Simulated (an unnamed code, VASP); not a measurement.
**One calculation of Ir, two programs**

```
Ir
1.0
     2.67420    0.00000    0.00000
    -1.33710    2.31592    0.00000
     0.00000    0.00000    8.73595
Ir
4
Cartesian
  0.0000 0.0000 0.0000
  0.0000 0.0000 4.3680
  0.0000 1.5439 2.1840
  1.3371 0.7720 6.5520
```

Alike in both runs: task single point; functional PBEsol; k mesh 15 × 15 × 4; occupations fermi-dirac, width 0.1 eV; no spin polarisation.

|  | VASP | unnamed code |
| --- | --- | --- |
| version | VASP 6.6.1 | unnamed code |
| potentials or method | VASP PAW PBE potentials, release 64 (Ir_sv_GW) | plane waves (420 eV) with PAW, scalar-relativistic |
| plane-wave cutoff (eV) | 560 | 420 |
| valence electrons in the cell | 68 | 68 |

|  | VASP | unnamed code | unnamed code less VASP |
| --- | --- | --- | --- |
| pressure (GPa) | 15.2 | 17.2 | +2.01 |
| traceless stress, the component that is largest in VASP (GPa) | 0.12 | 0.14 | +0.016 |

VASP's potentials were made for PBE, not for PBEsol, and the unnamed code warns of the same on its side. With one functional, cell and mesh, what is left measures potentials, basis and numerics.

Neither program's run includes spin-orbit coupling.
